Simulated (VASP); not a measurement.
# Sc3PIr4 (P4/mmm) in VASP: single point with PBE

Aim: the single point of Sc3PIr4 with PBE.

Program: VASP 6.6.1. These are calculated values, not measurements. Logs are shortened: lines on timing, memory, paths and dates and some standing lists are left out, and cuts for length are marked.

### 1 The cell of the first run

The structure is tetragonal, space group P4/mmm (No. 123). Conventional cell: a = 5.440 Å, b = 5.440 Å, c = 4.940 Å, α = 90.00°, β = 90.00°, γ = 90.00°. Sc (site symmetry mmm) has 4 Ir at 2.47 to 2.72 Å and 2 Sc at 2.72 Å within 3.3 Å. Within 3.3 Å of Sc (site symmetry 4/mmm) lie 2 Ir at 2.47 Å and 4 Sc at 2.72 Å. Within 3.3 Å of P (site symmetry 4/mmm) lie 6 Ir at 2.47 to 2.72 Å. Ir (site symmetry 4/mmm) has 2 P at 2.47 Å and 4 Sc at 2.72 Å within 3.3 Å. Within 3.3 Å of Ir (site symmetry mmm) lie 2 Sc at 2.47 Å and 2 P at 2.72 Å and 2 Ir at 2.72 Å. Within 3.3 Å of Ir (site symmetry 4/mmm) lie 2 Sc at 2.47 Å and 4 Ir at 2.72 Å.

The cell was generated, and may not be a known phase.

### 2 Single point, PBE

Input file INCAR:

```
SYSTEM = Sc3PIr4
PREC = Accurate
ENCUT = 500
EDIFF = 1E-6
ISMEAR = 0
SIGMA = 0.2
LREAL = .False.
LASPH = .True.
NELM = 120
ALGO = Normal
ISIF = 2
LWAVE = .False.
LCHARG = .True.
GGA = PE
LELF = .True.
LVHAR = .True.
NBANDS = 47
GGA_COMPAT = .False.
```

Input file KPOINTS:

```
regular mesh
0
Gamma
  3 3 3
  0 0 0
```

Input file POSCAR:

```
Sc3PIr4
1.0
    5.4401944572      0.0000000000      0.0000000000
    0.0000000000      5.4401944572      0.0000000000
    0.0000000000      0.0000000000      4.9395871136
Sc P Ir
3 1 4
Direct
    0.0000000000      0.5000000000      0.0000000000
    0.5000000000      0.0000000000      0.0000000000
    0.5000000000      0.5000000000      0.0000000000
    0.0000000000      0.0000000000      0.5000000000
    0.0000000000      0.0000000000      0.0000000000
    0.0000000000      0.5000000000      0.5000000000
    0.5000000000      0.0000000000      0.5000000000
    0.5000000000      0.5000000000      0.5000000000
```

Potentials or basis: VASP PAW PBE potentials, release 64 (Sc_sv, P, Ir).

The run is started by

```
$ cat potpaw_PBE.64/Sc_sv/POTCAR potpaw_PBE.64/P/POTCAR potpaw_PBE.64/Ir/POTCAR > POTCAR
$ mpirun -np 1 vasp_std > vasp.out
```

OUTCAR:

```text
SYSTEM = Sc3PIr4
   PREC = Accurate
   ENCUT = 500
   EDIFF = 1E-6
   ISMEAR = 0
   LREAL = .False.
   LASPH = .True.
   NELM = 120
   ISIF = 2
   GGA = PE

 ion  position               nearest neighbor table
   1  0.000  0.500  0.000-   6 2.47   6 2.47   3 2.72   5 2.72   5 2.72   3 2.72
   2  0.500  0.000  0.000-   7 2.47   7 2.47   3 2.72   5 2.72   3 2.72   5 2.72
   3  0.500  0.500  0.000-   8 2.47   8 2.47   1 2.72   2 2.72   2 2.72   1 2.72
   4  0.000  0.000  0.500-   5 2.47   5 2.47   7 2.72   6 2.72   6 2.72   7 2.72
   5  0.000  0.000  0.000-   4 2.47   4 2.47   1 2.72   2 2.72   1 2.72   2 2.72
   6  0.000  0.500  0.500-   1 2.47   1 2.47   8 2.72   4 2.72   4 2.72   8 2.72
   7  0.500  0.000  0.500-   2 2.47   2 2.47   8 2.72   4 2.72   8 2.72   4 2.72
   8  0.500  0.500  0.500-   3 2.47   3 2.47   7 2.72   6 2.72   7 2.72   6 2.72

  LATTYP: Found a simple tetragonal cell.
 ALAT       =     5.4401944572
 C/A-ratio  =     0.9079798806

  Lattice vectors:

 A1 = (   5.4401944572,   0.0000000000,   0.0000000000)
 A2 = (   0.0000000000,   5.4401944572,   0.0000000000)
 A3 = (   0.0000000000,   0.0000000000,   4.9395871136)

Analysis of symmetry for initial positions (statically):
=====================================================================
 Subroutine PRICEL returns:
 Original cell was already a primitive cell.

 Routine SETGRP: Setting up the symmetry group for a
 simple tetragonal supercell.

 Subroutine GETGRP returns: Found 16 space group operations
 (whereof 16 operations were pure point group operations)
 out of a pool of 16 trial point group operations.

The static configuration has the point symmetry D_4h.

Analysis of symmetry for dynamics (positions and initial velocities):
=====================================================================
 Subroutine PRICEL returns:
 Original cell was already a primitive cell.

 Routine SETGRP: Setting up the symmetry group for a
 simple tetragonal supercell.

 Subroutine GETGRP returns: Found 16 space group operations
 (whereof 16 operations were pure point group operations)
 out of a pool of 16 trial point group operations.

The dynamic configuration has the point symmetry D_4h.

 Subroutine INISYM returns: Found 16 space group operations
 (whereof 16 operations are pure point group operations),
 and found     1 'primitive' translations

[... 93 lines left out ...]
   ISIF   =      2    stress and relaxation
   ISYM   =      2    0-nonsym 1-usesym 2-fastsym
   POTIM  = 0.5000    time-step for ionic-motion
   TEBEG  =    0.0;   TEEND  =   0.0 temperature during run
   PSTRESS=    0.0 pullay stress
   NELECT =      74.0000    total number of electrons
   NUPDOWN=      -1.0000    fix difference up-down
   EMIN   =  10.00;   EMAX   =-10.00  energy-range for DOS
   EFERMI =   0.00;   METHOD = LEGACY
   ISMEAR =     0;   SIGMA  =   0.20  broadening in eV -4-tet -1-fermi 0-gaus
   EFERMI_NEDOS =   21; number of points for ismear=-14 and -15
   IALGO  =     38    algorithm
   IMIX   =      4    mixing-type and parameters
     AMIX     =   0.40;   BMIX     =  1.00
     AMIX_MAG =   1.60;   BMIX_MAG =  1.00
  volume/ion in A,a.u.               =      18.27       123.32
  Fermi-wavevector in a.u.,A,eV,Ry     =   1.304705  2.465534 23.160578  1.702254
  Thomas-Fermi vector in A             =   2.435623
   LORBIT       =      0    0 simple, 1 ext, 2 COOP (PROOUT), +10 PAW based schemes
   GGA     = PE    functional components
   LHFCALC =     F    Hartree Fock is set to
   AEXX    =    0.0000 exact exchange contribution
   IVDW    =     0    specifies the selected vdW correction
   LEPSILON=     F    determine dielectric tensor
   LRPA    =     F    only Hartree local field effects (RPA)
 non-spin polarized calculation
 Gauss-broadening in eV      SIGMA  =   0.20
  energy-cutoff  :      500.00
  volume of cell :      146.19
 maximum number of plane-waves:      3725
 NGX is ok and might be reduce to    40

 number of electron      73.9999977 magnetization

 Free energy of the ion-electron system (eV)
  ---------------------------------------------------
  ext. energy  EPLUGINS =         0.00000000
  ---------------------------------------------------
  free energy    TOTEN  =       -56.98550185 eV

  energy without entropy =      -56.78458183  energy(sigma->0) =      -56.88504184

 E-fermi :   6.0269     XC(G=0): -11.5749

 val. band max:        5.9969366531   @ k =   0.3333   0.0000   0.3333
 cond. band min:       6.0305083290   @ k =   0.3333   0.3333   0.3333
 fundamental gap:      0.0335716759
 Fermi energy:         6.0269459752

 k-point     1 :       0.0000    0.0000    0.0000
  band No.  band energies     occupation
      1     -43.0702      2.00000
      2     -42.8841      2.00000
      3     -42.8186      2.00000
      4     -22.2994      2.00000
      5     -22.2994      2.00000
      6     -21.6386      2.00000
[... 289 lines left out ...]
     46       8.5873      0.00000
     47       8.6728      0.00000

------------------------ aborting loop because EDIFF is reached ----------------------------------------

  FORCE on cell =-STRESS in cart. coord.  units (eV):
  Direction    XX          YY          ZZ          XY          YZ          ZX
  --------------------------------------------------------------------------------------
  -------------------------------------------------------------------------------------
  Total        0.1443138      0.1443138      0.7401410      0.0000000      0.0000000     -0.0000000
  in kB        1.5816081      1.5816081      8.1115816      0.0000000      0.0000000     -0.0000000
  external PRESSURE =       3.7582659 kB  Pullay stress =       0.0000000 kB

 VOLUME and BASIS-vectors are now :
 -----------------------------------------------------------------------------
  energy-cutoff  :      500.00
  volume of cell :      146.19
      direct lattice vectors                 reciprocal lattice vectors
     5.440194457  0.000000000  0.000000000     0.183816959  0.000000000  0.000000000
     0.000000000  5.440194457  0.000000000     0.000000000  0.183816959  0.000000000
     0.000000000  0.000000000  4.939587114     0.000000000  0.000000000  0.202446070

 POSITION                                       TOTAL-FORCE (eV/Angst)
 -----------------------------------------------------------------------------------
      0.00000      2.72010      0.00000         0.000000      0.000000      0.000000
      2.72010      0.00000      0.00000         0.000000      0.000000      0.000000
      2.72010      2.72010      0.00000         0.000000      0.000000      0.000000
      0.00000      0.00000      2.46979         0.000000      0.000000      0.000000
      0.00000      0.00000      0.00000         0.000000      0.000000      0.000000
      0.00000      2.72010      2.46979         0.000000      0.000000      0.000000
      2.72010      0.00000      2.46979         0.000000      0.000000      0.000000
      2.72010      2.72010      2.46979         0.000000      0.000000      0.000000
 -----------------------------------------------------------------------------------
    total drift:                                0.000000      0.000000     -0.000000

  FREE ENERGIE OF THE ION-ELECTRON SYSTEM (eV)
  ---------------------------------------------------
  free  energy   TOTEN  =       -56.9855018543 eV

  energy  without entropy=      -56.7845818343  energy(sigma->0) =      -56.88504184
```

OSZICAR:

```text
N       E                     dE             d eps       ncg     rms          rms(c)
DAV:   1     0.110455648343E+04    0.11046E+04   -0.31859E+04   572   0.158E+03
DAV:   2     0.673743263699E+02   -0.10372E+04   -0.10187E+04   580   0.579E+02
DAV:   3    -0.473562833014E+02   -0.11473E+03   -0.10732E+03   945   0.199E+02
DAV:   4    -0.593080891978E+02   -0.11952E+02   -0.11073E+02   936   0.669E+01
DAV:   5    -0.598488096528E+02   -0.54072E+00   -0.53347E+00   904   0.146E+01    0.210E+01
DAV:   6    -0.579010062280E+02    0.19478E+01   -0.11299E+01   904   0.226E+01    0.108E+01
DAV:   7    -0.581794888413E+02   -0.27848E+00   -0.16525E+01   968   0.221E+01    0.827E+00
DAV:   8    -0.571572681313E+02    0.10222E+01   -0.73296E+00   929   0.134E+01    0.331E+00
DAV:   9    -0.569995967207E+02    0.15767E+00   -0.10810E+00   952   0.685E+00    0.144E+00
DAV:  10    -0.569875658602E+02    0.12031E-01   -0.11935E-01   984   0.304E+00    0.758E-01
DAV:  11    -0.569869662423E+02    0.59962E-03   -0.26416E-02   960   0.128E+00    0.475E-01
DAV:  12    -0.569854847894E+02    0.14815E-02   -0.12092E-02  1024   0.900E-01    0.267E-01
DAV:  13    -0.569855027354E+02   -0.17946E-04   -0.17692E-03   992   0.342E-01    0.600E-02
DAV:  14    -0.569855094902E+02   -0.67548E-05   -0.24776E-04   944   0.133E-01    0.234E-02
DAV:  15    -0.569855010599E+02    0.84303E-05   -0.33076E-05   856   0.586E-02    0.907E-03
DAV:  16    -0.569855018543E+02   -0.79448E-06   -0.40115E-06   536   0.175E-02
   1 F= -.56985502E+02 E0= -.56885042E+02  d E =-.200920E+00
```

stdout:

```text
POSCAR found type information on POSCAR ScP Ir
 POSCAR found :  3 types and       8 ions
 scaLAPACK will be used
 LDA part: xc-table for (Slater+PW92), standard interpolation
 POSCAR, INCAR and KPOINTS ok, starting setup
 FFT: planning ... GRIDC
 FFT: planning ... GRID_SOFT
 FFT: planning ... GRID
 WAVECAR not read
 entering main loop
```

Run time: 80 s. Hardware: 1 thread of Intel Xeon 8481C, shared host; peak memory 0.24 GiB.

Results:

- Free energy: -56.9855 eV
- Pressure: 0.4 GPa
- Band gap on the k mesh: zero (bands 37 and 38 overlap by 0.08 eV)

Levels at points of the mesh, in eV from the Fermi level:
```tsv
k point	band 34	band 35	band 36	band 37	band 38	band 39	band 40	band 41
(0.00, 0.00, 0.00)	-0.68	-0.41	-0.41	-0.40	-0.11	0.45	1.17	1.85
```

Caveat: the k points lie up to 0.42 Å⁻¹ apart; spin-orbit coupling is left out, which moves the levels of the heavy elements.

The gap in the log of VASP goes by the Fermi energy; the results here count the filled bands.